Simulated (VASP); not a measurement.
# Ti (Fd-3m) in VASP: a series of runs

Ti is run at these levels: PBE; tasks: electric field gradients.

All numbers are computed with VASP 6.6.1; they aren't measurements. Logs are shortened: lines on timing, memory, paths and dates and some standing lists are left out, and cuts for length are marked.

## (1) The cell of the first run

It takes space group Fd-3m (No. 227, cubic). The conventional cell has a = 5.564 Å, b = 5.564 Å, c = 5.564 Å, α = 90.00°, β = 90.00°, γ = 90.00°. Ti (site symmetry -43m) has 4 Ti at 2.41 Å within 3.2 Å.

## (2) Electric field gradients, PBE (volume scaled by 0.9405)

The input, INCAR:

```
PREC = Accurate
ENCUT = 520
EDIFF = 1E-8
ISMEAR = -1
SIGMA = 0.05
LREAL = False
LASPH = True
NELM = 100
ALGO = Normal
ISIF = 2
LWAVE = False
LCHARG = False
GGA = PE
LEFG = True
NBANDS = 19
```

The input, KPOINTS:

```
Automatic mesh
0
Gamma
  11 11 11
```

The input, POSCAR:

```
Ti
1.0
    0.0000000000      2.7820604301      2.7820604301
    2.7820604301      0.0000000000      2.7820604301
    2.7820604301      2.7820604301      0.0000000000
Ti
2
Direct
    0.0000000000      0.0000000000      0.0000000000
    0.2500000000      0.2500000000      0.2500000000
```

Potentials or basis: VASP PAW PBE potentials, release 64 (Ti_sv).

Run with:

```
$ cat potpaw_PBE.64/Ti_sv/POTCAR > POTCAR
$ mpirun -np 1 vasp_std > vasp.out
```

OUTCAR:

```text
PREC = Accurate
   ENCUT = 520
   EDIFF = 1E-8
   ISMEAR = -1
   LREAL = False
   LASPH = True
   NELM = 100
   ISIF = 2
   GGA = PE

 ion  position               nearest neighbor table
   1  0.000  0.000  0.000-   2 2.41   2 2.41   2 2.41   2 2.41
   2  0.250  0.250  0.250-   1 2.41   1 2.41   1 2.41   1 2.41

  LATTYP: Found a face centered cubic cell.
 ALAT       =     5.5641208602

  Lattice vectors:

 A1 = (   0.0000000000,   2.7820604301,   2.7820604301)
 A2 = (   2.7820604301,   0.0000000000,   2.7820604301)
 A3 = (   2.7820604301,   2.7820604301,   0.0000000000)

Analysis of symmetry for initial positions (statically):
=====================================================================
 Subroutine PRICEL returns:
 Original cell was already a primitive cell.

 Routine SETGRP: Setting up the symmetry group for a
 face centered cubic supercell.

 Subroutine GETGRP returns: Found 48 space group operations
 (whereof 24 operations were pure point group operations)
 out of a pool of 48 trial point group operations.

The static configuration has the point symmetry T_d .
 The point group associated with its full space group is O_h .

Analysis of symmetry for dynamics (positions and initial velocities):
=====================================================================
 Subroutine PRICEL returns:
 Original cell was already a primitive cell.

 Routine SETGRP: Setting up the symmetry group for a
 face centered cubic supercell.

 Subroutine GETGRP returns: Found 48 space group operations
 (whereof 24 operations were pure point group operations)
 out of a pool of 48 trial point group operations.

The dynamic configuration has the point symmetry T_d .
 The point group associated with its full space group is O_h .

 Subroutine INISYM returns: Found 48 space group operations
 (whereof 24 operations are pure point group operations),
 and found     1 'primitive' translations

----------------------------------------------------------------------------------------

                                     Primitive cell

  volume of cell :      43.0655

  direct lattice vectors                    reciprocal lattice vectors
     0.000000000  2.782060430  2.782060430    -0.179722911  0.179722911  0.179722911
     2.782060430  0.000000000  2.782060430     0.179722911 -0.179722911  0.179722911
     2.782060430  2.782060430  0.000000000     0.179722911  0.179722911 -0.179722911

  length of vectors
     3.934427592  3.934427592  3.934427592     0.311289214  0.311289214  0.311289214

  position of ions in fractional coordinates (direct lattice)
     0.000000000  0.000000000  0.000000000
     0.250000000  0.250000000  0.250000000

  ion indices of the primitive-cell ions
   primitive index   ion index
                 1           1
                 2           2

----------------------------------------------------------------------------------------

 KPOINTS: Automatic mesh

Automatic generation of k-mesh.
 Grid dimensions read from file:
 generate k-points for:   11   11   11

 Generating k-lattice:

  Cartesian coordinates                     Fractional coordinates (reciprocal lattice)
    -0.016338446  0.016338446  0.016338446     0.090909091  0.000000000  0.000000000
     0.016338446 -0.016338446  0.016338446     0.000000000  0.090909091  0.000000000
     0.016338446  0.016338446 -0.016338446     0.000000000  0.000000000  0.090909091

  Length of vectors
     0.028299019  0.028299019  0.028299019

  Shift w.r.t. Gamma in fractional coordinates (k-lattice)
     0.000000000  0.000000000  0.000000000

 Subroutine IBZKPT returns following result:
 ===========================================

 Found     56 irreducible k-points:

 Following reciprocal coordinates:
            Coordinates               Weight
  0.000000  0.000000  0.000000      1.000000
  0.090909  0.000000  0.000000      8.000000
  0.181818  0.000000  0.000000      8.000000
  0.272727  0.000000  0.000000      8.000000
  0.363636  0.000000  0.000000      8.000000
  0.454545  0.000000  0.000000      8.000000
[... 16 lines left out ...]
 -0.272727  0.181818  0.000000     24.000000
 -0.181818  0.181818  0.000000     12.000000
 [... further k-points ...]
   k-points           NKPTS =     56   k-points in BZ     NKDIM =     56   number of bands    NBANDS=     19
   number of dos      NEDOS =    301   number of ions     NIONS =      2
   total plane-waves  NPLWV =  27000
   dimension x,y,z NGX =    30 NGY =   30 NGZ =   30
   dimension x,y,z NGXF=    60 NGYF=   60 NGZF=   60
   ions per type =               2
   NGX,Y,Z   is equivalent  to a cutoff of  12.68, 12.68, 12.68 a.u.
   NGXF,Y,Z  is equivalent  to a cutoff of  25.35, 25.35, 25.35 a.u.
 SYSTEM =  unknown system
   PREC   = accura    normal or accurate (medium, high low for compatibility)
   ISTART =      0    job   : 0-new  1-cont  2-samecut
   ICHARG =      2    charge: 1-file 2-atom 10-const
   ISPIN  =      1    spin polarized calculation?
   LNONCOLLINEAR =      F non collinear calculations
   LSORBIT =      F    spin-orbit coupling
   LASPH  =      T    aspherical Exc in radial PAW
   ENCUT  =  520.0 eV  38.22 Ry    6.18 a.u.   7.32  7.32  7.32*2*pi/ulx,y,z
   NELM   =    100;   NELMIN=  2; NELMDL= -5     # of ELM steps
   EDIFF  = 0.1E-07   stopping-criterion for ELM
   LREAL  =      F    real-space projection
   EDIFFG = 0.1E-06   stopping-criterion for IOM
   NSW    =      0    number of steps for IOM
   IBRION =     -1    ionic relax: 0-MD 1-quasi-New 2-CG
   NFREE  =      0    steps in history (QN), initial steepest desc. (CG)
   ISIF   =      2    stress and relaxation
   ISYM   =      2    0-nonsym 1-usesym 2-fastsym
   POTIM  = 0.5000    time-step for ionic-motion
   TEBEG  =    0.0;   TEEND  =   0.0 temperature during run
   PSTRESS=    0.0 pullay stress
   NELECT =      24.0000    total number of electrons
   NUPDOWN=      -1.0000    fix difference up-down
   EMIN   =  10.00;   EMAX   =-10.00  energy-range for DOS
   EFERMI =   0.00;   METHOD = LEGACY
   ISMEAR =    -1;   SIGMA  =   0.05  broadening in eV -4-tet -1-fermi 0-gaus
   EFERMI_NEDOS =   21; number of points for ismear=-14 and -15
   IALGO  =     38    algorithm
   IMIX   =      4    mixing-type and parameters
     AMIX     =   0.40;   BMIX     =  1.00
     AMIX_MAG =   1.60;   BMIX_MAG =  1.00
  volume/ion in A,a.u.               =      21.53       145.31
  Fermi-wavevector in a.u.,A,eV,Ry     =   1.347210  2.545858 24.694237  1.814975
  Thomas-Fermi vector in A             =   2.474979
   LORBIT       =      0    0 simple, 1 ext, 2 COOP (PROOUT), +10 PAW based schemes
   GGA     = PE    functional components
   LHFCALC =     F    Hartree Fock is set to
   AEXX    =    0.0000 exact exchange contribution
   IVDW    =     0    specifies the selected vdW correction
   LEPSILON=     F    determine dielectric tensor
   LRPA    =     F    only Hartree local field effects (RPA)
 non-spin polarized calculation
  energy-cutoff  :      520.00
  volume of cell :       43.07
 maximum number of plane-waves:      1211
 NGX is ok and might be reduce to    30
   NGX = 15   NGY = 15   NGZ = 15

 number of electron      24.0000006 magnetization

 Free energy of the ion-electron system (eV)
  ---------------------------------------------------
  ext. energy  EPLUGINS =         0.00000000
  ---------------------------------------------------
  free energy    TOTEN  =       -10.97518401 eV

  energy without entropy =      -10.91854149  energy(sigma->0) =      -10.94686275

 E-fermi :   5.8739     XC(G=0): -10.2116

 val. band max:        5.8719483816   @ k =  -0.0909   0.0909   0.0000
 cond. band min:       5.8745918122   @ k =   0.2727   0.2727   0.0000
 fundamental gap:      0.0026434307
 Fermi energy:         5.8739207653

 k-point     1 :       0.0000    0.0000    0.0000
  band No.  band energies     occupation
      1     -50.8383      2.00000
      2     -50.2301      2.00000
      3     -27.3052      2.00000
      4     -27.3052      2.00000
      5     -27.3052      2.00000
      6     -26.4603      2.00000
[... 11 lines left out ...]
     18       9.9984      0.00000
     19       9.9984      0.00000

 k-point     2 :       0.0909    0.0000    0.0000
  band No.  band energies     occupation
      1     -50.8293      2.00000
      2     -50.2396      2.00000
      3     -27.3146      2.00000
      4     -27.3146      2.00000
      5     -27.3060      2.00000
      6     -26.4608      2.00000
[... 11 lines left out ...]
     18       9.9898      0.00000
     19       9.9898      0.00000

 k-point     3 :       0.1818    0.0000    0.0000
  band No.  band energies     occupation
      1     -50.8036      2.00000
      2     -50.2664      2.00000
      3     -27.3388      2.00000
      4     -27.3388      2.00000
      5     -27.3086      2.00000
      6     -26.4619      2.00000
[... 11 lines left out ...]
     18       9.9552      0.00000
     19       9.9552      0.00000

 k-point     4 :       0.2727    0.0000    0.0000
  band No.  band energies     occupation
      1     -50.7656      2.00000
      2     -50.3061      2.00000
      3     -27.3687      2.00000
      4     -27.3687      2.00000
      5     -27.3131      2.00000
      6     -26.4620      2.00000
[... 11 lines left out ...]
     18       9.8739      0.00000
     19       9.8739      0.00000

 k-point     5 :       0.3636    0.0000    0.0000
  band No.  band energies     occupation
      1     -50.7237      2.00000
      2     -50.3495      2.00000
      3     -27.3946      2.00000
      4     -27.3946      2.00000
      5     -27.3182      2.00000
      6     -26.4610      2.00000
[... 11 lines left out ...]
     18       9.7301      0.00000
     19       9.7301      0.00000
[... 334 lines left out ...]
      2     -50.4171      2.00000
      3     -27.5019      2.00000
      4     -27.4417      2.00000
      5     -27.1716      2.00000
      6     -26.6005      2.00000
[... 11 lines left out ...]
     18       9.5776      0.00000
     19       9.6831      0.00000

 k-point    22 :      -0.3636    0.1818    0.0000
  band No.  band energies     occupation
      1     -50.6715      2.00000
      2     -50.4031      2.00000
      3     -27.5015      2.00000
      4     -27.4243      2.00000
      5     -27.1864      2.00000
      6     -26.5847      2.00000
[... 11 lines left out ...]
     18       9.1334      0.00000
     19       9.9785      0.00000

 k-point    23 :      -0.2727    0.1818    0.0000
  band No.  band energies     occupation
      1     -50.7096      2.00000
      2     -50.3641      2.00000
      3     -27.4793      2.00000
      4     -27.3968      2.00000
      5     -27.2148      2.00000
      6     -26.5561      2.00000
[... 11 lines left out ...]
     18       9.0786      0.00000
     19      10.1268      0.00000

 k-point    24 :      -0.1818    0.1818    0.0000
  band No.  band energies     occupation
      1     -50.7512      2.00000
      2     -50.3210      2.00000
      3     -27.4381      2.00000
      4     -27.3671      2.00000
      5     -27.2502      2.00000
      6     -26.5207      2.00000
[... 11 lines left out ...]
     18       9.4033      0.00000
     19      10.1526      0.00000

 [... further k-points ...]
[... 5 lines left out ...]
  --------------------------------------------------------------------------------------
  -------------------------------------------------------------------------------------
  Total        0.6550703      0.6550703      0.6550703      0.0000000      0.0000000     -0.0000000
  in kB       24.3707447     24.3707447     24.3707447      0.0000000      0.0000000     -0.0000000
  external PRESSURE =      24.3707447 kB  Pullay stress =       0.0000000 kB

 VOLUME and BASIS-vectors are now :
 -----------------------------------------------------------------------------
  energy-cutoff  :      520.00
  volume of cell :       43.07
      direct lattice vectors                 reciprocal lattice vectors
     0.000000000  2.782060430  2.782060430    -0.179722911  0.179722911  0.179722911
     2.782060430  0.000000000  2.782060430     0.179722911 -0.179722911  0.179722911
     2.782060430  2.782060430  0.000000000     0.179722911  0.179722911 -0.179722911

 POSITION                                       TOTAL-FORCE (eV/Angst)
 -----------------------------------------------------------------------------------
      0.00000      0.00000      0.00000         0.000000      0.000000      0.000000
      1.39103      1.39103      1.39103        -0.000000     -0.000000     -0.000000
 -----------------------------------------------------------------------------------
    total drift:                                0.000000      0.000000      0.000000

  FREE ENERGIE OF THE ION-ELECTRON SYSTEM (eV)
  ---------------------------------------------------
  free  energy   TOTEN  =       -10.9751840095 eV

  energy  without entropy=      -10.9185414922  energy(sigma->0) =      -10.94686275

 Electric field gradients (V/A^2)
---------------------------------------------------------------------
 ion       V_xx      V_yy      V_zz      V_xy      V_xz      V_yz
---------------------------------------------------------------------
   1       0.000    -0.000     0.000    -0.001    -0.001    -0.001
   2       0.000    -0.000     0.000    -0.001    -0.001    -0.001
---------------------------------------------------------------------

 Electric field gradients after diagonalization (V/A^2)
 (convention: |V_zz| > |V_xx| > |V_yy|)
----------------------------------------------------------------------
 ion       V_xx      V_yy      V_zz     asymmetry (V_yy - V_xx)/ V_zz
----------------------------------------------------------------------
   1       0.001     0.001    -0.002       0.000
   2       0.001     0.001    -0.002       0.000
----------------------------------------------------------------------

           NMR quadrupolar parameters

 Cq : quadrupolar parameter    Cq=e*Q*V_zz/h
 eta: asymmetry parameters     (V_yy - V_xx)/ V_zz
 Q  : nuclear electric quadrupole moment in mb (millibarn)
----------------------------------------------------------------------
 ion       Cq(MHz)       eta       Q (mb)
----------------------------------------------------------------------
   1      -0.000       0.000       1.000
   2      -0.000       0.000       1.000
----------------------------------------------------------------------
```

Run time: 40 s. Hardware: 1 thread of Intel Xeon Platinum 8488C (Sapphire Rapids), shared host; peak memory 0.18 GiB.

Results:

| Property | Result |
| --- | --- |
| Free energy | -10.9752 eV |
| Pressure | 2.4 GPa |
| Band gap on the k mesh | zero (band 12 reaches 5.95 eV, above the bottom of band 13 at 5.73 eV) |

Caveat: without QUAD_EFG the Cq values of the log hold for a quadrupole moment of 1 mb, not for the nuclei.

(Continued in part 2 of 3.)
